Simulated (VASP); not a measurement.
# EuO (Fm-3m) in VASP: single point with PBE+U

Aim: the single point of EuO with PBE+U.

All numbers are computed with VASP 6.6.1; they aren't measurements. Logs are shortened: lines on timing, memory, paths and dates and some standing lists are left out, and cuts for length are marked.

## (1) The cell of the first run

It takes space group Fm-3m (No. 225, cubic). Conventional cell: a = 5.144 Å, b = 5.144 Å, c = 5.144 Å, α = 90.00°, β = 90.00°, γ = 90.00°. Within 3.4 Å of Eu (site symmetry m-3m) lie 6 O at 2.57 Å. O (site symmetry m-3m) has 6 Eu at 2.57 Å within 3.4 Å.

## (2) Single point, PBE+U

The input, INCAR:

```
SYSTEM = EuO
ALGO = Normal
EDIFF = 1E-6
ENCUT = 600
GGA = PE
GGA_COMPAT = .False.
ISIF = 2
ISMEAR = -1
LASPH = .True.
LCHARG = .False.
LDAU = .True.
LDAUJ = 0 0
LDAUL = 3 -1
LDAUPRINT = 1
LDAUTYPE = 2
LDAUU = 5.3 0
LMAXMIX = 6
LREAL = .False.
LWAVE = .False.
NBANDS = 31
NELM = 200
PREC = Accurate
SIGMA = 0.03
```

The input, KPOINTS:

```
k-points
0
Gamma
  6 6 3
  0 0 0
```

The input, POSCAR:

```
EuO
1.0
    0.0000000000      2.5719500000      2.5719500000
    2.5719500000      0.0000000000      2.5719500000
    5.1439000000      5.1439000000      0.0000000000
Eu O
2 2
Direct
    0.0000000000      0.0000000000      0.0000000000
    0.0000000000      0.0000000000      0.5000000000
    0.5000000000      0.5000000000      0.2500000000
    0.5000000000      0.5000000000      0.7500000000
```

Potentials or basis: VASP PAW PBE potentials, release 64 (Eu, O).

On the command line:

```bash
cat potpaw_PBE.64/Eu/POTCAR potpaw_PBE.64/O/POTCAR > POTCAR
mpirun -np 1 vasp_std > vasp.out
```

OUTCAR:

```text
SYSTEM = EuO
   EDIFF = 1E-6
   ENCUT = 600
   GGA = PE
   ISIF = 2
   ISMEAR = -1
   LASPH = .True.
   LREAL = .False.
   NELM = 200
   PREC = Accurate

 ion  position               nearest neighbor table
   1  0.000  0.000  0.000-   4 2.57   3 2.57   4 2.57   3 2.57   4 2.57   3 2.57
   2  0.000  0.000  0.500-   3 2.57   3 2.57   4 2.57   3 2.57   4 2.57   4 2.57
   3  0.500  0.500  0.250-   1 2.57   1 2.57   2 2.57   1 2.57   2 2.57   2 2.57
   4  0.500  0.500  0.750-   2 2.57   1 2.57   2 2.57   1 2.57   2 2.57   1 2.57

  LATTYP: Found a trigonal (rhomboedric) cell.
 ALAT       =     6.2999651440
 COS(alpha) =     0.8333333333

  Lattice vectors:

 A1 = (   5.1439000000,   2.5719500000,  -2.5719500000)
 A2 = (   2.5719500000,   2.5719500000,  -5.1439000000)
 A3 = (   2.5719500000,   5.1439000000,  -2.5719500000)

Analysis of symmetry for initial positions (statically):
=====================================================================
 Subroutine PRICEL returns following result:

  LATTYP: Found a face centered cubic cell.
 ALAT       =     5.1439000000

  Lattice vectors:

 A1 = (   0.0000000000,   2.5719500000,   2.5719500000)
 A2 = (   2.5719500000,   0.0000000000,   2.5719500000)
 A3 = (   2.5719500000,   2.5719500000,   0.0000000000)

   2 primitive cells build up your supercell.

 Routine SETGRP: Setting up the symmetry group for a
 trigonal (rhombohedral) supercell.

 Subroutine GETGRP returns: Found 12 space group operations
 (whereof 12 operations were pure point group operations)
 out of a pool of 12 trial point group operations.

The static configuration has the point symmetry D_3d.

Analysis of symmetry for dynamics (positions and initial velocities):
=====================================================================
 Subroutine PRICEL returns following result:

  LATTYP: Found a face centered cubic cell.
 ALAT       =     5.1439000000

  Lattice vectors:

 A1 = (   0.0000000000,   2.5719500000,   2.5719500000)
 A2 = (   2.5719500000,   0.0000000000,   2.5719500000)
 A3 = (   2.5719500000,   2.5719500000,   0.0000000000)

   2 primitive cells build up your supercell.

 Routine SETGRP: Setting up the symmetry group for a
 trigonal (rhombohedral) supercell.

 Subroutine GETGRP returns: Found 12 space group operations
 (whereof 12 operations were pure point group operations)
 out of a pool of 12 trial point group operations.

The dynamic configuration has the point symmetry D_3d.

[... 184 lines left out ...]
  o =  0.9878  v = -0.3536 -0.0000  0.4564 -0.0000 -0.4564 -0.5774 -0.3536  0.0000  0.0000  0.0000  0.0000  0.0000  0.0000  0.0000      0.0000  0.0000  0.0000  0.0000  0.0000  0.0000  0.0000  0.0000  0.0000  0.0000  0.0000  0.0000  0.0000  0.0000
  o =  0.9878  v =  0.0000  0.0000  0.0000  0.0000  0.0000  0.0000  0.0000 -0.3536 -0.0000  0.4564 -0.0000 -0.4564 -0.5774 -0.3536      0.0000  0.0000  0.0000  0.0000  0.0000  0.0000  0.0000  0.0000  0.0000  0.0000  0.0000  0.0000  0.0000  0.0000
  o =  0.9878  v =  0.0000  0.0000  0.0000  0.0000  0.0000  0.0000  0.0000  0.2217  0.0000 -0.2835 -0.0001  0.3586 -0.8147  0.2797      0.0000  0.0000  0.0000  0.0000  0.0000  0.0000  0.0000  0.0000  0.0000  0.0000  0.0000  0.0000  0.0000  0.0000
  o =  0.9878  v =  0.2217  0.0000 -0.2835 -0.0001  0.3586 -0.8147  0.2797  0.0000  0.0000  0.0000  0.0000  0.0000  0.0000  0.0000      0.0000  0.0000  0.0000  0.0000  0.0000  0.0000  0.0000  0.0000  0.0000  0.0000  0.0000  0.0000  0.0000  0.0000
  o =  0.9878  v =  0.0000  0.0000  0.0000  0.0000  0.0000  0.0000  0.0000  0.4482 -0.0000 -0.5799  0.0018 -0.5367 -0.0548 -0.4144      0.0000  0.0000  0.0000  0.0000  0.0000  0.0000  0.0000  0.0000  0.0000  0.0000  0.0000  0.0000  0.0000  0.0000
  o =  0.9878  v =  0.4482 -0.0000 -0.5799  0.0018 -0.5367 -0.0548 -0.4144  0.0000  0.0000  0.0000  0.0000  0.0000  0.0000  0.0000      0.0000  0.0000  0.0000  0.0000  0.0000  0.0000  0.0000  0.0000  0.0000  0.0000  0.0000  0.0000  0.0000  0.0000

atom =   2  type =  1  l = 3

 onsite density matrix

spin component  1

  0.3923  0.0003 -0.4613  0.0001 -0.0001 -0.0010  0.0017
  0.0003  0.0313  0.0002  0.0004  0.0002 -0.0000 -0.0003
 -0.4613  0.0002  0.6305 -0.0015  0.0009 -0.0008  0.0001
  0.0001  0.0004 -0.0015  0.0349 -0.0015 -0.0000 -0.0001
 -0.0001  0.0002  0.0009 -0.0015  0.6305  0.0008  0.4613
 -0.0010 -0.0000 -0.0008 -0.0000  0.0008  0.9878 -0.0010
  0.0017 -0.0003  0.0001 -0.0001  0.4613 -0.0010  0.3923

spin component  2

  0.3923  0.0003 -0.4613  0.0001 -0.0001 -0.0010  0.0017
  0.0003  0.0313  0.0002  0.0004  0.0002 -0.0000 -0.0003
 -0.4613  0.0002  0.6305 -0.0015  0.0009 -0.0008  0.0001
  0.0001  0.0004 -0.0015  0.0349 -0.0015 -0.0000 -0.0001
 -0.0001  0.0002  0.0009 -0.0015  0.6305  0.0008  0.4613
 -0.0010 -0.0000 -0.0008 -0.0000  0.0008  0.9878 -0.0010
  0.0017 -0.0003  0.0001 -0.0001  0.4613 -0.0010  0.3923

 occupancies and eigenvectors

  o =  0.0311  v = -0.1379  0.9532 -0.1068 -0.1745 -0.1068  0.0000  0.1379  0.0000  0.0000  0.0000  0.0000  0.0000  0.0000  0.0000      0.0000  0.0000  0.0000  0.0000  0.0000  0.0000  0.0000  0.0000  0.0000  0.0000  0.0000  0.0000  0.0000  0.0000
  o =  0.0311  v =  0.0000  0.0000  0.0000  0.0000  0.0000  0.0000  0.0000 -0.1379  0.9532 -0.1068 -0.1745 -0.1068  0.0000  0.1379      0.0000  0.0000  0.0000  0.0000  0.0000  0.0000  0.0000  0.0000  0.0000  0.0000  0.0000  0.0000  0.0000  0.0000
  o =  0.0335  v = -0.4351 -0.3022 -0.3370 -0.5504 -0.3370 -0.0000  0.4351  0.0000  0.0000  0.0000  0.0000  0.0000  0.0000  0.0000      0.0000  0.0000  0.0000  0.0000  0.0000  0.0000  0.0000  0.0000  0.0000  0.0000  0.0000  0.0000  0.0000  0.0000
  o =  0.0335  v =  0.0000  0.0000  0.0000  0.0000  0.0000  0.0000  0.0000 -0.4351 -0.3022 -0.3370 -0.5504 -0.3370 -0.0000  0.4351      0.0000  0.0000  0.0000  0.0000  0.0000  0.0000  0.0000  0.0000  0.0000  0.0000  0.0000  0.0000  0.0000  0.0000
  o =  0.0357  v = -0.2784 -0.0000 -0.2135  0.8139 -0.2824  0.0001  0.3671  0.0000  0.0000  0.0000  0.0000  0.0000  0.0000  0.0000      0.0000  0.0000  0.0000  0.0000  0.0000  0.0000  0.0000  0.0000  0.0000  0.0000  0.0000  0.0000  0.0000  0.0000
  o =  0.0357  v =  0.0000  0.0000  0.0000  0.0000  0.0000  0.0000  0.0000 -0.2784 -0.0000 -0.2135  0.8139 -0.2824  0.0001  0.3671      0.0000  0.0000  0.0000  0.0000  0.0000  0.0000  0.0000  0.0000  0.0000  0.0000  0.0000  0.0000  0.0000  0.0000
  o =  0.0357  v =  0.0000  0.0000  0.0000  0.0000  0.0000  0.0000  0.0000 -0.5824  0.0000 -0.4521  0.0648  0.4126 -0.0018 -0.5310      0.0000  0.0000  0.0000  0.0000  0.0000  0.0000  0.0000  0.0000  0.0000  0.0000  0.0000  0.0000  0.0000  0.0000
  o =  0.0357  v = -0.5824  0.0000 -0.4521  0.0648  0.4126 -0.0018 -0.5310  0.0000  0.0000  0.0000  0.0000  0.0000  0.0000  0.0000      0.0000  0.0000  0.0000  0.0000  0.0000  0.0000  0.0000  0.0000  0.0000  0.0000  0.0000  0.0000  0.0000  0.0000
  o =  0.9878  v = -0.3536  0.0000  0.4564  0.0000 -0.4564 -0.5774 -0.3536  0.0000  0.0000  0.0000  0.0000  0.0000  0.0000  0.0000      0.0000  0.0000  0.0000  0.0000  0.0000  0.0000  0.0000  0.0000  0.0000  0.0000  0.0000  0.0000  0.0000  0.0000
  o =  0.9878  v =  0.0000  0.0000  0.0000  0.0000  0.0000  0.0000  0.0000 -0.3536  0.0000  0.4564  0.0000 -0.4564 -0.5774 -0.3536      0.0000  0.0000  0.0000  0.0000  0.0000  0.0000  0.0000  0.0000  0.0000  0.0000  0.0000  0.0000  0.0000  0.0000
  o =  0.9878  v =  0.0000  0.0000  0.0000  0.0000  0.0000  0.0000  0.0000  0.4600 -0.0000 -0.5950  0.0018 -0.5156 -0.1007 -0.3980      0.0000  0.0000  0.0000  0.0000  0.0000  0.0000  0.0000  0.0000  0.0000  0.0000  0.0000  0.0000  0.0000  0.0000
  o =  0.9878  v =  0.4600 -0.0000 -0.5950  0.0018 -0.5156 -0.1007 -0.3980  0.0000  0.0000  0.0000  0.0000  0.0000  0.0000  0.0000      0.0000  0.0000  0.0000  0.0000  0.0000  0.0000  0.0000  0.0000  0.0000  0.0000  0.0000  0.0000  0.0000  0.0000
  o =  0.9878  v =  0.0000  0.0000  0.0000  0.0000  0.0000  0.0000  0.0000  0.1960 -0.0000 -0.2503 -0.0002  0.3883 -0.8103  0.3027      0.0000  0.0000  0.0000  0.0000  0.0000  0.0000  0.0000  0.0000  0.0000  0.0000  0.0000  0.0000  0.0000  0.0000
  o =  0.9878  v =  0.1960 -0.0000 -0.2503 -0.0002  0.3883 -0.8103  0.3027  0.0000  0.0000  0.0000  0.0000  0.0000  0.0000  0.0000      0.0000  0.0000  0.0000  0.0000  0.0000  0.0000  0.0000  0.0000  0.0000  0.0000  0.0000  0.0000  0.0000  0.0000

 number of electron      45.9999991 magnetization

 Free energy of the ion-electron system (eV)
  ---------------------------------------------------
  ext. energy  EPLUGINS =         0.00000000
  ---------------------------------------------------
  free energy    TOTEN  =       -26.72230075 eV

  energy without entropy =      -26.71300046  energy(sigma->0) =      -26.71765060

 E-fermi :   5.3969     XC(G=0): -11.0917

 val. band max:        5.3952948127   @ k =  -0.1667   0.1667   0.0000
 cond. band min:       5.4847231254   @ k =  -0.3333   0.3333   0.0000
 fundamental gap:      0.0894283126
 Fermi energy:         5.3968785762

 k-point     1 :       0.0000    0.0000    0.0000
  band No.  band energies     occupation
      1     -37.0687      2.00000
      2     -36.9804      2.00000
      3     -17.0495      2.00000
      4     -15.5296      2.00000
      5     -15.5296      2.00000
      6     -15.4461      2.00000
[... 533 lines left out ...]
     30       6.3779      0.00000
     31       6.5316      0.00000

------------------------ aborting loop because EDIFF is reached ----------------------------------------

  FORCE on cell =-STRESS in cart. coord.  units (eV):
  Direction    XX          YY          ZZ          XY          YZ          ZX
  --------------------------------------------------------------------------------------
  -------------------------------------------------------------------------------------
  Total       -5.6352770     -5.6352770     -5.6352770      0.0136144     -0.0136144     -0.0136144
  in kB     -132.6716998   -132.6716998   -132.6716998      0.3205240     -0.3205240     -0.3205240
  external PRESSURE =    -132.6716998 kB  Pullay stress =       0.0000000 kB

 VOLUME and BASIS-vectors are now :
 -----------------------------------------------------------------------------
  energy-cutoff  :      600.00
  volume of cell :       68.05
      direct lattice vectors                 reciprocal lattice vectors
     0.000000000  2.571950000  2.571950000    -0.194405023  0.194405023  0.194405023
     2.571950000  0.000000000  2.571950000     0.194405023 -0.194405023  0.194405023
     5.143900000  5.143900000  0.000000000     0.097202512  0.097202512 -0.097202512

 POSITION                                       TOTAL-FORCE (eV/Angst)
 -----------------------------------------------------------------------------------
      0.00000      0.00000      0.00000        -0.000000     -0.000000     -0.000000
      2.57195      2.57195      0.00000         0.000000     -0.000000     -0.000000
      2.57195      2.57195      2.57195         0.000000      0.000000      0.000000
      5.14390      5.14390      2.57195         0.000000      0.000000      0.000000
 -----------------------------------------------------------------------------------
    total drift:                                0.000000      0.000000      0.000000

  FREE ENERGIE OF THE ION-ELECTRON SYSTEM (eV)
  ---------------------------------------------------
  free  energy   TOTEN  =       -26.7223007461 eV

  energy  without entropy=      -26.7130004552  energy(sigma->0) =      -26.71765060
```

It took 16 min on 1 thread of Intel Xeon 8259CL, shared host; peak memory 0.25 GiB.

Results:

```
Free energy            : -26.7223 eV
Pressure               : -13.3 GPa
Band gap on the k mesh : zero (bands 23 and 24 overlap by 0.44 eV)
```

Eigenvalues of the final occupation matrices:
```tsv
site	spin	trace	eigenvalues
site 1 f	1	3.10	0.03 0.03 0.04 0.04 0.99 0.99 0.99
site 1 f	2	3.10	0.03 0.03 0.04 0.04 0.99 0.99 0.99
site 2 f	1	3.10	0.03 0.03 0.04 0.04 0.99 0.99 0.99
site 2 f	2	3.10	0.03 0.03 0.04 0.04 0.99 0.99 0.99
```

Caveat: the cell stands under tension; spin-orbit coupling is left out, which moves the levels of the heavy elements; the run has no spin polarisation; U without spin polarisation on a metal has little footing. Spin polarisation is off, so any magnetic state and its effect on volume and gap are missing.
